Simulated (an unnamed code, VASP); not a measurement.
## H5NO: VASP beside the unnamed code

```
H N O
1.0
     5.08541    0.00000    0.00000
     0.00000    6.19599    0.00000
     0.00000    0.00000    7.83453
H N O
20 4 4
Direct
  0.75084 0.71571 0.36168
  0.74254 0.69905 0.56357
  0.42055 0.42303 0.37429
  0.76000 0.30382 0.59396
  0.09619 0.42187 0.37606
  0.74916 0.28429 0.86168
  0.75746 0.30095 0.06357
  0.40381 0.57813 0.87606
  0.74000 0.69618 0.09396
  0.07945 0.57697 0.87430
  0.24254 0.80095 0.43643
  0.25084 0.78429 0.63832
  0.92055 0.07697 0.62570
  0.26000 0.19618 0.40604
  0.59619 0.07813 0.62394
  0.24916 0.21571 0.13832
  0.25746 0.19905 0.93643
  0.57945 0.92303 0.12571
  0.90381 0.92187 0.12394
  0.24000 0.80382 0.90604
  0.74174 0.83637 0.16376
  0.75826 0.16363 0.66376
  0.24174 0.66363 0.83624
  0.25826 0.33637 0.33624
  0.76210 0.61007 0.46157
  0.73790 0.38993 0.96157
  0.26210 0.88993 0.53843
  0.23790 0.11007 0.03843
```

Alike in both runs: task electric field gradients; functional r2SCAN; k mesh 4 × 4 × 3; occupations fermi-dirac, width 0.02 eV; no spin polarisation.

|  | VASP | unnamed code |
| --- | --- | --- |
| version | VASP 6.6.1 | unnamed code |
| potentials or method | VASP PAW PBE potentials, release 64 (H, N, O) | plane-wave PAW, scalar-relativistic |
| plane-wave cutoff (eV) | 520 | 500 |
| valence electrons in the cell | 64 | 64 |

|  | VASP | unnamed code | unnamed code less VASP |
| --- | --- | --- | --- |
| gap on the k mesh at the Fermi level (eV) | 5.00 | 5.00 | +0.004 |
| pressure (GPa) | -2.3 | -2.4 | -0.05 |
| traceless stress, the component that is largest in VASP (GPa) | 0.64 | 0.75 | +0.112 |
| rms of the force components (eV/Å) | 0.217 | 0.279 | +0.0625 |
| size of Vzz on the site where it differs most (V/Å²) | 139.7 | 142.4 | +2.72 |

VASP's potentials were made for PBE, not for r2SCAN. Atom by atom the forces differ by 0.066 eV/Å (rms over components). The functional is the same, so the differences come from potentials, cutoffs and numerics.

Cost of the runs:

|  | VASP | unnamed code |
| --- | --- | --- |
| wall time | not given | 82 s |
| run on | 1 core | 1 thread |
| processor | Intel Xeon Platinum 8488C (Sapphire Rapids) | Arm Neoverse V1 |
| launch command | `mpirun -np 1 vasp_std > vasp.out` | `dft run input.yaml --threads 1 --pin off --max-ram 2560MiB --backend cpu --events-out ev --progress --plain --runs-dir out` |

Each run was timed once on a shared host, so it is rough. A run may also have computed things that aren't shown. The unnamed code was a development build. These times show the scale of the cost.
